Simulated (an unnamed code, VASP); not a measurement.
Two plane-wave programs on SiS2

File POSCAR:

```
SiS2
1.0
   -2.7820000000      4.7725000000      2.7760000000
    2.7820000000     -4.7725000000      2.7760000000
    2.7820000000      4.7725000000     -2.7760000000
Si S
2 4
Direct
    0.7500000000      0.7500000000      0.0000000000
    0.2500000000      0.2500000000      0.0000000000
    0.1188338255      0.2110927804      0.3299266060
    0.8811661745      0.7889072196      0.6700733940
    0.6188338255      0.2889072196      0.9077410451
    0.3811661745      0.7110927804      0.0922589549
```

INCAR.step1

```
PREC     = Accurate       # precision mode
ENCUT    = 440            # plane-wave cutoff, eV
ISMEAR   = -1             # smearing method
SIGMA    = 0.01           # smearing width, eV
LREAL    = False          # projectors in reciprocal space
LASPH    = True           # aspherical terms in the spheres
NELM     = 120            # most SCF steps
NBANDS   = 25             # bands
GGA      = PE             # functional
ALGO     = Normal         # electronic algorithm
EDIFF    = 1E-5           # SCF threshold, eV
LWAVE    = True           # write WAVECAR
LCHARG   = False          # write CHGCAR
GGA_COMPAT= False
```

Contents of INCAR.step2:

```
PREC     = Accurate       # precision mode
ENCUT    = 440            # plane-wave cutoff, eV
EDIFF    = 1E-8           # SCF threshold, eV
ISMEAR   = -1             # smearing method
SIGMA    = 0.01           # smearing width, eV
LREAL    = False          # projectors in reciprocal space
LASPH    = True           # aspherical terms in the spheres
NELM     = 120            # most SCF steps
ALGO     = Normal         # electronic algorithm
ISIF     = 2              # what is computed and relaxed
LWAVE    = False          # write WAVECAR
LCHARG   = False          # write CHGCAR
METAGGA  = R2SCAN         # meta-GGA
LMIXTAU  = True         
LEFG     = True         
NBANDS   = 25             # bands
ISTART   = 1            
GGA_COMPAT= False
```

The input KPOINTS:

```
regular mesh
0
Gamma
  8 8 8
```

Input for the unnamed code:

```yaml
crystal:
  lattice:
    - [-2.782, 4.7725, 2.776]
    - [2.782, -4.7725, 2.776]
    - [2.782, 4.7725, -2.776]
  atoms:
    - { symbol: Si, position: [0.75, 0.75, 0.0] }
    - { symbol: Si, position: [0.25, 0.25, 0.0] }
    - { symbol: S, position: [0.1188338255, 0.2110927804, 0.329926606] }
    - { symbol: S, position: [0.8811661745, 0.7889072196, 0.670073394] }
    - { symbol: S, position: [0.6188338255, 0.2889072196, 0.9077410451] }
    - { symbol: S, position: [0.3811661745, 0.7110927804, 0.0922589549] }
kpoints:
  mp_grid: { grid: [8, 8, 8] }
scf:
  occupations: { method: fermi_dirac, width: 0.01 }
hamiltonian:
  xc: r2scan
  pseudopotentials: { kind: paw }
output:
  forces: true
  stress: true
  populations: true
  efg: { quadrupole_moments_barn: { S: -0.0694 }, contact_densities: true }
```

Alike in both runs: task electric field gradients; functional r2SCAN; k mesh 8 × 8 × 8; occupations fermi-dirac, width 0.01 eV; no spin polarisation.

```csv
,VASP,unnamed code
version,VASP 6.6.1,unnamed code
potentials or method,"VASP PAW PBE potentials, release 64 (Si, S)","plane-wave PAW, scalar-relativistic"
plane-wave cutoff (eV),440,500
valence electrons in the cell,32,32
```

The unnamed code gave:

| Quantity | Value |
| --- | --- |
| gap on the k mesh at the Fermi level (eV) | 3.13 |
| pressure (GPa) | -0.4 |
| traceless stress, the component that is largest in VASP (GPa) | -0.42 |
| rms of the force components (eV/Å) | 0.135 |
| size of Vzz on the site where it differs most (V/Å²) | 130.2 |

Problem. Which values does VASP return?

Solution. gap on the k mesh at the Fermi level (eV): 3.14; pressure (GPa): -0.7; traceless stress, the component that is largest in VASP (GPa): -0.44; rms of the force components (eV/Å): 0.156; size of Vzz on the site where it differs most (V/Å²): 126.1.

VASP's potentials were made for PBE, not for r2SCAN. Atom by atom the forces differ by 0.022 eV/Å (rms over components). The functional is the same, so the differences come from potentials, cutoffs and numerics.

Time and hardware:

- unnamed code: 96 s of wall time on 1 thread of an Arm Neoverse N1, started by `dft run input.yaml --threads 1 --pin off --max-ram 3072MiB --backend cpu --events-out ev --progress --plain --runs-dir out`.

Each time is that of a single run on a shared host, so it is rough. A time includes anything else that the run computed. The unnamed code was a development build. These times show the scale of the cost.
